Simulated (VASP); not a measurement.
A run of VASP 6.6.1:

Contents of INCAR:

```
PREC = Accurate
ENCUT = 520
EDIFF = 1E-7
ISMEAR = 0
SIGMA = 0.1
LREAL = F
LASPH = T
NELM = 150
ALGO = Normal
ISIF = 2
LWAVE = F
LCHARG = F
ISPIN = 2
MAGMOM = 1 1 1 1 0 0 0 0 0 0
LORBIT = 11
LMAXMIX = 4
GGA = PE
NBANDS = 58
```

Contents of KPOINTS:

```
regular mesh
0
Gamma
  3 3 3
```

File POSCAR:

```
Ag2Cl3
1.0
    3.3094300000      1.9107000000      6.0482190000
   -3.3094300000      1.9107000000      6.0482190000
    0.0000000000     -3.8214010000      6.0482190000
Ag Cl
4 6
Direct
    0.3427810000      0.3427810000      0.3427810000
    0.1572190000      0.1572190000      0.1572190000
    0.8427810000      0.8427810000      0.8427810000
    0.6572190000      0.6572190000      0.6572190000
    0.0682720000      0.7500000000      0.4317280000
    0.4317280000      0.0682720000      0.7500000000
    0.7500000000      0.4317280000      0.0682720000
    0.2500000000      0.5682720000      0.9317280000
    0.5682720000      0.9317280000      0.2500000000
    0.9317280000      0.2500000000      0.5682720000
```

Potentials or basis: VASP PAW PBE potentials, release 64 (Ag, Cl).

Run with:

```console
$ cat potpaw_PBE.64/Ag/POTCAR potpaw_PBE.64/Cl/POTCAR > POTCAR
$ mpirun -np 1 vasp_std > vasp.out
```

Hardware: 1 thread of Intel(R) Xeon(R) Platinum 8488C (Sapphire Rapids) (shared host).

How long does it take, and how much memory?

Run time: 4.9 min on 1 thread of Intel(R) Xeon(R) Platinum 8488C (Sapphire Rapids), with other jobs on the host, peak memory 0.55 GiB. Counts: scf iterations 18, k points 6.
